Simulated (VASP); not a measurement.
# Y (I4/mmm) in VASP: single point with PBEsol

Aim: the single point of Y with PBEsol.

Program: VASP 6.6.1. These are calculated values, not measurements. Logs are shortened: lines on timing, memory, paths and dates and some standing lists are left out, and cuts for length are marked.

## (1) The cell of the first run

The typed cell holds 1 atom: a = 3.519 Å, b = 3.519 Å, c = 3.519 Å, α = 120.04°, β = 120.04°, γ = 89.92°.

This isn't the form of Y at room conditions, which is hcp.

## (2) Single point, PBEsol

Input file INCAR:

```
SYSTEM = Y
PREC = Accurate ; ENCUT = 500
EDIFF = 1E-6 ; ISMEAR = 0
SIGMA = 0.1 ; LREAL = .FALSE.
LASPH = .TRUE. ; NELM = 120
ALGO = Normal ; ISIF = 2
LWAVE = .FALSE. ; LCHARG = .FALSE.
GGA = PS ; NBANDS = 12
GGA_COMPAT = .FALSE.
```

Input file KPOINTS:

```
regular mesh
0
G
  6 6 6
  0 0 0
```

Input file POSCAR:

```
Y
1.0
   -1.7583039394      1.7583039394      2.4899921789
    1.7583039394     -1.7583039394      2.4899921789
    1.7583039394      1.7583039394     -2.4899921789
Y
1
Direct
    0.0000000000      0.0000000000      0.0000000000
```

Potentials or basis: VASP PAW PBE potentials, release 64 (Y_sv).

Run with:

```sh
cat potpaw_PBE.64/Y_sv/POTCAR > POTCAR
mpirun -np 1 vasp_std > vasp.out
```

OUTCAR:

```text
SYSTEM = Y
   PREC = Accurate
   ENCUT = 500
   EDIFF = 1E-6
   ISMEAR = 0
   LREAL = .FALSE.
   LASPH = .TRUE.
   NELM = 120
   ISIF = 2
   GGA = PS

 ion  position               nearest neighbor table
   1  0.000  0.000  0.000-

  LATTYP: Found a body centered tetragonal cell.
 ALAT       =     3.5166078788
 C/A-ratio  =     1.4161329695

  Lattice vectors:

 A1 = (  -1.7583039394,   1.7583039394,   2.4899921789)
 A2 = (   1.7583039394,  -1.7583039394,   2.4899921789)
 A3 = (   1.7583039394,   1.7583039394,  -2.4899921789)

Analysis of symmetry for initial positions (statically):
=====================================================================
 Subroutine PRICEL returns:
 Original cell was already a primitive cell.

 Routine SETGRP: Setting up the symmetry group for a
 body centered tetragonal supercell.

 Subroutine GETGRP returns: Found 16 space group operations
 (whereof 16 operations were pure point group operations)
 out of a pool of 16 trial point group operations.

The static configuration has the point symmetry D_4h.

Analysis of symmetry for dynamics (positions and initial velocities):
=====================================================================
 Subroutine PRICEL returns:
 Original cell was already a primitive cell.

 Routine SETGRP: Setting up the symmetry group for a
 body centered tetragonal supercell.

 Subroutine GETGRP returns: Found 16 space group operations
 (whereof 16 operations were pure point group operations)
 out of a pool of 16 trial point group operations.

The dynamic configuration has the point symmetry D_4h.

 Subroutine INISYM returns: Found 16 space group operations
 (whereof 16 operations are pure point group operations),
 and found     1 'primitive' translations

----------------------------------------------------------------------------------------

                                     Primitive cell

  volume of cell :      30.7926

  direct lattice vectors                    reciprocal lattice vectors
    -1.758303939  1.758303939  2.489992179     0.000000000  0.284364943  0.200803844
     1.758303939 -1.758303939  2.489992179     0.284364943  0.000000000  0.200803844
     1.758303939  1.758303939 -2.489992179     0.284364943  0.284364943  0.000000000

  length of vectors
     3.518995103  3.518995103  3.518995103     0.348117228  0.348117228  0.402152759

  position of ions in fractional coordinates (direct lattice)
     0.000000000  0.000000000  0.000000000

  ion indices of the primitive-cell ions
   primitive index   ion index
                 1           1

----------------------------------------------------------------------------------------

 KPOINTS: regular mesh

Automatic generation of k-mesh.
 Grid dimensions read from file:
 generate k-points for:    6    6    6

 Generating k-lattice:

  Cartesian coordinates                     Fractional coordinates (reciprocal lattice)
     0.000000000  0.047394157  0.033467307     0.166666667  0.000000000 -0.000000000
     0.047394157  0.000000000  0.033467307     0.000000000  0.166666667 -0.000000000
     0.047394157  0.047394157  0.000000000     0.000000000  0.000000000  0.166666667

  Length of vectors
     0.058019538  0.058019538  0.067025460

  Shift w.r.t. Gamma in fractional coordinates (k-lattice)
     0.000000000  0.000000000  0.000000000

 Subroutine IBZKPT returns following result:
 ===========================================

 Found     30 irreducible k-points:

 Following reciprocal coordinates:
            Coordinates               Weight
  0.000000  0.000000  0.000000      1.000000
  0.166667 -0.000000  0.000000      8.000000
  0.333333  0.000000  0.000000      8.000000
  0.500000  0.000000  0.000000      4.000000
  0.166667  0.166667  0.000000      8.000000
  0.333333  0.166667  0.000000     16.000000
[... 16 lines left out ...]
 -0.333333 -0.333333  0.166667      8.000000
 -0.166667 -0.333333  0.166667      8.000000
 [... further k-points ...]
   k-points           NKPTS =     30   k-points in BZ     NKDIM =     30   number of bands    NBANDS=     12
   number of dos      NEDOS =    301   number of ions     NIONS =      1
   total plane-waves  NPLWV =  21952
   dimension x,y,z NGX =    28 NGY =   28 NGZ =   28
   dimension x,y,z NGXF=    56 NGYF=   56 NGZF=   56
   ions per type =               1
   NGX,Y,Z   is equivalent  to a cutoff of  13.23, 13.23, 13.23 a.u.
   NGXF,Y,Z  is equivalent  to a cutoff of  26.46, 26.46, 26.46 a.u.
 SYSTEM =  Y
   PREC   = accura    normal or accurate (medium, high low for compatibility)
   ISTART =      0    job   : 0-new  1-cont  2-samecut
   ICHARG =      2    charge: 1-file 2-atom 10-const
   ISPIN  =      1    spin polarized calculation?
   LNONCOLLINEAR =      F non collinear calculations
   LSORBIT =      F    spin-orbit coupling
   LASPH  =      T    aspherical Exc in radial PAW
   ENCUT  =  500.0 eV  36.75 Ry    6.06 a.u.   6.42  6.42  6.42*2*pi/ulx,y,z
   NELM   =    120;   NELMIN=  2; NELMDL= -5     # of ELM steps
   EDIFF  = 0.1E-05   stopping-criterion for ELM
   LREAL  =      F    real-space projection
   EDIFFG = 0.1E-04   stopping-criterion for IOM
   NSW    =      0    number of steps for IOM
   IBRION =     -1    ionic relax: 0-MD 1-quasi-New 2-CG
   NFREE  =      0    steps in history (QN), initial steepest desc. (CG)
   ISIF   =      2    stress and relaxation
   ISYM   =      2    0-nonsym 1-usesym 2-fastsym
   POTIM  = 0.5000    time-step for ionic-motion
   TEBEG  =    0.0;   TEEND  =   0.0 temperature during run
   PSTRESS=    0.0 pullay stress
   NELECT =      11.0000    total number of electrons
   NUPDOWN=      -1.0000    fix difference up-down
   EMIN   =  10.00;   EMAX   =-10.00  energy-range for DOS
   EFERMI =   0.00;   METHOD = LEGACY
   ISMEAR =     0;   SIGMA  =   0.10  broadening in eV -4-tet -1-fermi 0-gaus
   EFERMI_NEDOS =   21; number of points for ismear=-14 and -15
   IALGO  =     38    algorithm
   IMIX   =      4    mixing-type and parameters
     AMIX     =   0.40;   BMIX     =  1.00
     AMIX_MAG =   1.60;   BMIX_MAG =  1.00
  volume/ion in A,a.u.               =      30.79       207.80
  Fermi-wavevector in a.u.,A,eV,Ry     =   1.161601  2.195108 18.358581  1.349318
  Thomas-Fermi vector in A             =   2.298172
   LORBIT       =      0    0 simple, 1 ext, 2 COOP (PROOUT), +10 PAW based schemes
   GGA     = PS    functional components
   LHFCALC =     F    Hartree Fock is set to
   AEXX    =    0.0000 exact exchange contribution
   IVDW    =     0    specifies the selected vdW correction
   LEPSILON=     F    determine dielectric tensor
   LRPA    =     F    only Hartree local field effects (RPA)
 non-spin polarized calculation
 Gauss-broadening in eV      SIGMA  =   0.10
  energy-cutoff  :      500.00
  volume of cell :       30.79
 maximum number of plane-waves:       797
 NGX is ok and might be reduce to    28

 number of electron      10.9999999 magnetization

 Free energy of the ion-electron system (eV)
  ---------------------------------------------------
  ext. energy  EPLUGINS =         0.00000000
  ---------------------------------------------------
  free energy    TOTEN  =        -6.81255957 eV

  energy without entropy =       -6.80555063  energy(sigma->0) =       -6.80905510

 E-fermi :   3.2859     XC(G=0):  -9.7845

 val. band max:        3.1878125732   @ k =  -0.3333  -0.3333   0.1667
 cond. band min:       3.3463588208   @ k =   0.5000   0.1667   0.0000
 fundamental gap:      0.1585462476
 Fermi energy:         3.2858602650

 k-point     1 :       0.0000    0.0000    0.0000
  band No.  band energies     occupation
      1     -39.1918      2.00000
      2     -18.8627      2.00000
      3     -18.8627      2.00000
      4     -18.8627      2.00000
      5      -1.6035      2.00000
      6       5.0869      0.00000
      7       5.0985      0.00000
      8       5.0985      0.00000
      9       7.2372      0.00000
     10       7.2542      0.00000
     11      12.4029      0.00000
     12      15.7881      0.00000

 k-point     2 :       0.1667   -0.0000    0.0000
  band No.  band energies     occupation
      1     -39.1710      2.00000
      2     -19.0436      2.00000
      3     -18.8855      2.00000
      4     -18.8851      2.00000
      5      -0.9007      2.00000
      6       4.4305      0.00000
      7       5.3459      0.00000
      8       5.3552      0.00000
      9       7.0073      0.00000
     10       7.0191      0.00000
     11      13.4247      0.00000
     12      14.3219      0.00000

 k-point     3 :       0.3333    0.0000    0.0000
  band No.  band energies     occupation
      1     -39.1290      2.00000
      2     -19.3877      2.00000
      3     -18.9305      2.00000
      4     -18.9295      2.00000
      5       0.5803      2.00000
      6       3.7896      0.00000
      7       5.1583      0.00000
      8       5.1718      0.00000
      9       7.8211      0.00000
     10       7.8216      0.00000
     11      11.8808      0.00000
     12      14.3552      0.00000

 k-point     4 :       0.5000    0.0000    0.0000
  band No.  band energies     occupation
      1     -39.1078      2.00000
      2     -19.5520      2.00000
      3     -18.9528      2.00000
      4     -18.9515      2.00000
      5       1.1936      2.00000
      6       4.0466      0.00000
      7       4.9016      0.00000
      8       4.9150      0.00000
      9       8.8191      0.00000
     10       8.8265      0.00000
     11      11.5541      0.00000
     12      12.1442      0.00000

 k-point     5 :       0.1667    0.1667    0.0000
  band No.  band energies     occupation
      1     -39.1431      2.00000
      2     -19.2099      2.00000
      3     -18.9975      2.00000
      4     -18.8997      2.00000
      5       0.1274      2.00000
      6       3.8533      0.00000
      7       4.9910      0.00000
      8       5.9661      0.00000
      9       6.1230      0.00000
     10       8.0806      0.00000
     11      13.6328      0.00000
     12      15.4781      0.00000
[... 228 lines left out ...]
      1     -39.0872      2.00000
      2     -19.3961      2.00000
      3     -19.2233      2.00000
      4     -19.0513      2.00000
      5       2.7477      2.00000
      6       2.7870      2.00000
      7       3.8349      0.00000
      8       6.1543      0.00000
      9       8.3610      0.00000
     10      10.4341      0.00000
     11      10.6277      0.00000
     12      13.8611      0.00000

 k-point    22 :      -0.1667    0.5000    0.1667
  band No.  band energies     occupation
      1     -39.1011      2.00000
      2     -19.4816      2.00000
      3     -19.0569      2.00000
      4     -18.9907      2.00000
      5       1.7189      2.00000
      6       3.3475      0.38353
      7       4.4114      0.00000
      8       5.5377      0.00000
      9       8.8841      0.00000
     10       8.9414      0.00000
     11      11.1822      0.00000
     12      13.7510      0.00000

 k-point    23 :      -0.3333   -0.3333    0.1667
  band No.  band energies     occupation
      1     -39.1014      2.00000
      2     -19.3771      2.00000
      3     -19.1396      2.00000
      4     -19.0127      2.00000
      5       1.8119      2.00000
      6       3.1878      1.83444
      7       3.8412      0.00000
      8       6.5202      0.00000
      9       7.4393      0.00000
     10       9.5587      0.00000
     11      12.3587      0.00000
     12      14.0338      0.00000

 k-point    24 :      -0.1667   -0.3333    0.1667
  band No.  band energies     occupation
      1     -39.1293      2.00000
      2     -19.2894      2.00000
      3     -18.9810      2.00000
      4     -18.9771      2.00000
      5       0.6093      2.00000
      6       3.4540      0.01742
      7       4.7507      0.00000
      8       5.8959      0.00000
      9       7.0246      0.00000
     10       8.2199      0.00000
     11      13.4285      0.00000
     12      15.3926      0.00000

 [... further k-points ...]

------------------------ aborting loop because EDIFF is reached ----------------------------------------

  FORCE on cell =-STRESS in cart. coord.  units (eV):
  Direction    XX          YY          ZZ          XY          YZ          ZX
  --------------------------------------------------------------------------------------
  -------------------------------------------------------------------------------------
  Total       -0.0427663     -0.0427663     -0.0509611      0.0000000      0.0000000      0.0000000
  in kB       -2.2251857     -2.2251857     -2.6515743      0.0000000      0.0000000      0.0000000
  external PRESSURE =      -2.3673152 kB  Pullay stress =       0.0000000 kB

 VOLUME and BASIS-vectors are now :
 -----------------------------------------------------------------------------
  energy-cutoff  :      500.00
  volume of cell :       30.79
      direct lattice vectors                 reciprocal lattice vectors
    -1.758303939  1.758303939  2.489992179     0.000000000  0.284364943  0.200803844
     1.758303939 -1.758303939  2.489992179     0.284364943  0.000000000  0.200803844
     1.758303939  1.758303939 -2.489992179     0.284364943  0.284364943  0.000000000

 POSITION                                       TOTAL-FORCE (eV/Angst)
 -----------------------------------------------------------------------------------
      0.00000      0.00000      0.00000         0.000000      0.000000      0.000000
 -----------------------------------------------------------------------------------
    total drift:                                0.000000     -0.000000     -0.000000

  FREE ENERGIE OF THE ION-ELECTRON SYSTEM (eV)
  ---------------------------------------------------
  free  energy   TOTEN  =        -6.8125595747 eV

  energy  without entropy=       -6.8055506285  energy(sigma->0) =       -6.80905510
```

It took 12 s on 1 thread of Intel Xeon 8481C, shared host; peak memory 0.17 GiB.

Results:

```yaml
Free_energy: -6.8126 eV
Pressure: -0.2 GPa
Band_gap_on_the_k_mesh: zero (an odd number of electrons rules out a gap without spin polarisation)
```

Levels at points of the mesh, in eV from the Fermi level:
```csv
k point,band 4,band 5,band 6,band 7,band 8,band 9
"(0.00, 0.00, 0.00)",-22.15,-4.89,1.80,1.81,1.81,3.95
"(0.50, 0.00, 0.00)",-22.24,-2.09,0.76,1.62,1.63,5.53
"(0.50, 0.50, 0.00)",-22.39,-1.92,-1.01,2.31,5.55,5.99
"(0.50, 0.50, 0.50)",-22.39,-1.92,-1.01,2.29,5.55,5.99
```

Caveat: the k points lie up to 0.36 Å⁻¹ apart, too coarse for converged energies and pressures of a metal; the PAW data sets were made with another functional, which shifts forces and pressure a little.

The gap in the log of VASP goes by the Fermi energy; the results here count the filled bands.